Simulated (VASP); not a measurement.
Wanted: the native input for a VASP 6.6.1 run.

```
Task                   : single point
Functional             : PBEsol
Potentials or basis    : VASP PAW PBE potentials, release 64 (Ga_d, Al, N)
Cutoff                 : 520 eV
k mesh                 : 3 × 4 × 1
Occupations            : fermi-dirac, width 0.05 eV
Spin                   : no spin polarisation
Dipole correction      : no
Further INCAR settings : ALGO = Normal; EDIFF = 1e-06; NBANDS = 56
```

The structure of Al3GaN4 (an interface model) lies in POSCAR:

```
Al3GaN4
1.0
    0.0000000000      0.0000000000      5.0733110000
    3.1138160000      0.0000000000      0.0000000000
    0.0000000000     10.8910410000      0.0000000000
Ga Al N
2 6 8
Direct
    0.5166040000      0.5434600000      0.0845350000
    0.9949140000      0.0095880000      0.1755970000
    0.4907960000      0.0364610000      0.3695360000
    0.4995520000      0.5265780000      0.5927900000
    0.4939330000      0.0092110000      0.8424300000
    0.9704690000      0.4835260000      0.4297670000
    0.0029500000      0.9953480000      0.6733280000
    0.0037730000      0.4913490000      0.9239500000
    0.3951740000      0.0219630000      0.1605720000
    0.3869040000      0.5260430000      0.4151110000
    0.3804500000      0.0024850000      0.6729090000
    0.3857270000      0.5249140000      0.9245290000
    0.8639300000      0.5302470000      0.0823350000
    0.8638340000      0.0001360000      0.3540310000
    0.8733690000      0.5005930000      0.5908200000
    0.8905440000      0.9929940000      0.8345620000
```

One way to write it, as run:

INCAR

```
PREC     = Accurate       # precision mode
ENCUT    = 520            # plane-wave cutoff, eV
EDIFF    = 1E-6           # SCF threshold, eV
ISMEAR   = -1             # smearing method
SIGMA    = 0.05           # smearing width, eV
LREAL    = F              # projectors in reciprocal space
LASPH    = T              # aspherical terms in the spheres
NELM     = 120            # most SCF steps
ALGO     = Normal         # electronic algorithm
ISIF     = 2              # what is computed and relaxed
LWAVE    = F              # write WAVECAR
LCHARG   = F              # write CHGCAR
GGA      = PS             # functional
NBANDS   = 56             # bands
GGA_COMPAT= F
```

KPOINTS

```
Automatic mesh
0
Gamma
  3 4 1
```

Potentials or basis: VASP PAW PBE potentials, release 64 (Ga_d, Al, N).

Launch:

```console
$ cat potpaw_PBE.64/Ga_d/POTCAR potpaw_PBE.64/Al/POTCAR potpaw_PBE.64/N/POTCAR > POTCAR
$ mpirun -np 1 vasp_std > vasp.out
```

Results of the run:

| Quantity | Value |
| --- | --- |
| Pressure | 4.1 GPa |
| Largest force | 6.091 eV/Å |
| Band gap on the k mesh | 2.22 eV |

Caveat: the k points lie up to 0.58 Å⁻¹ apart; the PAW data sets were made with another functional, which shifts forces and pressure a little.

It took 100 s on 1 thread of Intel(R) Xeon(R) Processor (Emerald Rapids), with other jobs on the host, peak memory 0.28 GiB.
